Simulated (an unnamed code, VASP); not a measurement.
One calculation of Ti4N4F, two programs

Contents of INCAR:

```
ALGO = Normal ; DIPOL = 0.5 0.5 0.494
EDIFF = 1E-6 ; ENCUT = 520
GGA = PS ; IDIPOL = 3
ISIF = 2 ; ISMEAR = 0
LASPH = T ; LCHARG = F
LDIPOL = T ; LREAL = F
LWAVE = F ; NBANDS = 48
NELM = 100 ; PREC = Accurate
SIGMA = 0.1
```

Contents of KPOINTS:

```
k-points
0
Gamma
  12 12 1
```

POSCAR

```
Ti4N4F
1.0
    2.9726300472      0.0000000000      0.0000000000
   -1.4863150236      2.5743731369      0.0000000000
    0.0000000000      0.0000000000     27.4949979446
N Ti F
4 4 1
Direct
    0.3333333333      0.6666666667      0.3091471408
    0.0000000000      0.0000000000      0.3974229164
    0.6666666666      0.3333333333      0.4854147359
    0.3333333333      0.6666666667      0.5753533913
    0.6666666666      0.3333333333      0.3532850285
    0.3333333333      0.6666666667      0.4415608042
    0.0000000000      0.0000000000      0.5302006077
    0.6666666666      0.3333333333      0.6138598945
    0.9166666666      0.8333333333      0.7374649432
```

Input for the unnamed code:

```yaml
crystal:
  lattice:
    - [2.9726300472, 0.0, 0.0]
    - [-1.4863150236, 2.5743731369, 0.0]
    - [0.0, 0.0, 27.4949979446]
  atoms:
    - { symbol: "N", position: [0.3333333333, 0.6666666667, 0.3091471408] }
    - { symbol: Ti, position: [0.6666666666, 0.3333333333, 0.3532850285] }
    - { symbol: "N", position: [0.0, 0.0, 0.3974229164] }
    - { symbol: Ti, position: [0.3333333333, 0.6666666667, 0.4415608042] }
    - { symbol: "N", position: [0.6666666666, 0.3333333333, 0.4854147359] }
    - { symbol: Ti, position: [0.0, 0.0, 0.5302006077] }
    - { symbol: "N", position: [0.3333333333, 0.6666666667, 0.5753533913] }
    - { symbol: Ti, position: [0.6666666666, 0.3333333333, 0.6138598945] }
    - { symbol: F, position: [0.9166666666, 0.8333333333, 0.7374649432] }
basis:
  ecutwfc: 420
kpoints:
  mp_grid: { grid: [12, 12, 1] }
hamiltonian:
  xc: pbesol
scf:
  occupations: { method: gaussian, width: 0.1 }
output:
  forces: true
  stress: true
  eigenvalues: true
efield:
  axis: 3
  dipole_correction: true
  ramp_width: 0.04
```

Alike in both runs: task single point; functional PBEsol; k mesh 12 × 12 × 1; occupations gaussian, width 0.1 eV; no spin polarisation.

```csv
,VASP,unnamed code
version,VASP 6.6.1,unnamed code
potentials or method,"VASP PAW PBE potentials, release 64 (N, Ti_sv, F)","scalar-relativistic, plane waves, PAW"
plane-wave cutoff (eV),520,420
valence electrons in the cell,75,75
```

```tsv
	VASP	unnamed code	unnamed code less VASP
gap on the k mesh at the Fermi level (eV)	none	none	-
rms of the force components (eV/Å)	1.460	1.463	+0.0033
```

VASP's potentials were made for PBE, not for PBEsol. A gap of «none» marks a metal or a gap that the smearing closes.

Run times:

|  | unnamed code | VASP |
| --- | --- | --- |
| wall time | 12 s | not given |
| run on | 2 threads | 1 core |
| processor | Intel Xeon 6975P-C (Granite Rapids) | Intel Xeon 6975P-C (Granite Rapids) |
| launch command | `dft run input.yaml --threads 2 --pin off --max-ram 5120MiB --backend cpu --events-out ev --progress --plain --runs-dir out` | `mpirun -np 1 vasp_std > vasp.out` |

Each run was timed once on a host shared with other jobs, which can slow it. A time includes anything else that the run computed. The unnamed code was a development build. These times show the scale of the cost.
